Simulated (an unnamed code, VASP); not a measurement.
GaSb: VASP beside the unnamed code

File INCAR:

```
ALGO = Normal
EDIFF = 1E-7
ENCUT = 520
GGA = PE
ISIF = 2
ISMEAR = 0
LASPH = True
LCHARG = False
LREAL = False
LWAVE = False
NBANDS = 16
NELM = 80
PREC = Accurate
SIGMA = 0.15
```

The input KPOINTS:

```
k-points
0
Gamma
  14 14 14
```

The input POSCAR:

```
GaSb
1.0
    0.0000000000      3.3629882051      3.1038192940
    3.1038192940      0.0000000000      3.1038192940
    3.1038192940      3.3629882051      0.0000000000
Ga Sb
1 1
Direct
    0.0000000000      0.0000000000      0.0000000000
    0.7500000000      0.7500000000      0.7500000000
```

Input for the unnamed code:

```yaml
crystal:
  lattice:
    - [0.0, 3.3629882051, 3.103819294]
    - [3.103819294, 0.0, 3.103819294]
    - [3.103819294, 3.3629882051, 0.0]
  atoms:
    - { symbol: Ga, position: [0.0, 0.0, 0.0] }
    - { symbol: Sb, position: [0.75, 0.75, 0.75] }
basis:
  ecutwfc: 420
kpoints:
  mp_grid: { grid: [14, 14, 14] }
hamiltonian:
  xc: pbe
  pseudopotentials: { kind: paw, paw: { folder: soft_1 } }
scf:
  occupations: { method: gaussian, width: 0.15 }
output:
  forces: true
  stress: true
  eigenvalues: true
  write_density: true
  write_potential: true
  elf: true
  volumetric_format: npy
```

Alike in both runs: task single point; functional PBE; k mesh 14 × 14 × 14; occupations gaussian, width 0.15 eV; no spin polarisation.

|  | VASP | unnamed code |
| --- | --- | --- |
| version | VASP 6.6.1 | unnamed code |
| potentials or method | VASP PAW PBE potentials, release 64 (Ga_d, Sb) | scalar-relativistic, plane waves, PAW |
| plane-wave cutoff (eV) | 520 | 420 |
| valence electrons in the cell | 18 | 28 |

VASP gave:

| Property | Result |
| --- | --- |
| gap on the k mesh at the Fermi level (eV) | none |
| pressure (GPa) | -2.8 |
| traceless stress, the component that is largest in VASP (GPa) | -2.31 |

**Question.** Which values does the unnamed code return?

**Answer.** gap on the k mesh at the Fermi level (eV): none; pressure (GPa): -2.8; traceless stress, the component that is largest in VASP (GPa): -2.32.

A gap of «none» marks a metal or a gap that the smearing closes. VASP's potentials hold 18 valence electrons a cell and the unnamed code's 28, so a difference there can come from the potentials and not from the codes.

Spin-orbit coupling is off throughout.

Cost of the runs:

- unnamed code: 18 s of wall time on 1 thread of an Intel Xeon 6975P-C (Granite Rapids), started by `dft run input.yaml --threads 1 --pin off --max-ram 2048MiB --backend cpu --events-out ev --progress --plain --runs-dir out`.

Each run was timed once on a host shared with other jobs, which can slow it. A time includes anything else that the run computed. The unnamed code was a development build. These times show the scale of the cost.
